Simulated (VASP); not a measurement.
The system is NdTl2P3.

```
Nd Tl P
1.0
     5.43832    0.00000    0.00000
    -2.71916    4.70972    0.00000
     0.00000    0.00000    6.95653
Nd Tl P
1 2 3
Direct
  0.33333 0.66667 0.00000
  0.66667 0.33333 0.50000
  0.33333 0.66667 0.50000
  0.66667 0.33333 0.00000
  0.00000 0.00000 0.00000
  0.00000 0.00000 0.50000
```

The cell was generated, and may not be a known phase.

| Property | Result |
| --- | --- |
| Program | VASP 6.6.1 |
| Task | relaxation of cell and atoms |
| Functional | PBE |
| Potentials or basis | VASP PAW PBE potentials, release 64 (Nd_3, Tl_d, P), 4f in core |
| Cutoff | 500 eV |
| k mesh | 4 × 4 × 3 |
| Occupations | gaussian, width 0.2 eV |
| Spin | no spin polarisation |

At the start: pressure -4.8 GPa; volume 29.70 Å³/atom.

Task: How do energy, volume and symmetry change on relaxing?

Result: Over 8 steps the energy falls by 91.4 meV/atom and the volume is 25.06 Å³/atom (-15.6 %); space group P-6m2 (No. 187, to 0.1 Å) before and after.

Step by step:
| step | energy change (eV) | largest force (eV/Å) | pressure (GPa) | volume (Å³) |
| --- | --- | --- | --- | --- |
| 1 | 0.0000 | 0.0000 | -4.75 | 178.18 |
| 2 | -0.3597 | 0.0000 | 0.06 | 156.41 |
| 3 | -0.3598 | 0.0000 | 0.01 | 156.56 |
| 4 | -0.4929 | 0.0000 | 0.18 | 151.79 |
| 5 | -0.5433 | 0.0000 | 0.64 | 147.81 |
| 6 | -0.5444 | 0.0000 | 0.80 | 146.95 |
| 7 | -0.5445 | 0.0000 | 0.76 | 147.14 |
| 8 | -0.5483 | 0.0000 | -0.44 | 150.36 |

Final structure:
```
Nd Tl P
1.0
     5.30325    0.00000    0.00000
    -2.65163    4.59275    0.00000
     0.00000    0.00000    6.17333
Nd Tl P
1 2 3
Direct
  0.33333 0.66667 0.00000
  0.66667 0.33333 0.50000
  0.33333 0.66667 0.50000
  0.66667 0.33333 0.00000
  0.00000 0.00000 0.00000
  0.00000 0.00000 0.50000
```

Caveat: the volume moved by over 15 % at a fixed basis, so the end points are rough.

The PBE cell relaxation behind this (6 atoms in its input) took 5.8 min of wall time on one MPI rank of Intel Xeon Platinum 8488C (Sapphire Rapids). Launch command: `mpirun -np 1 vasp_std > vasp.out`. The host was shared with other jobs, which can slow a run.
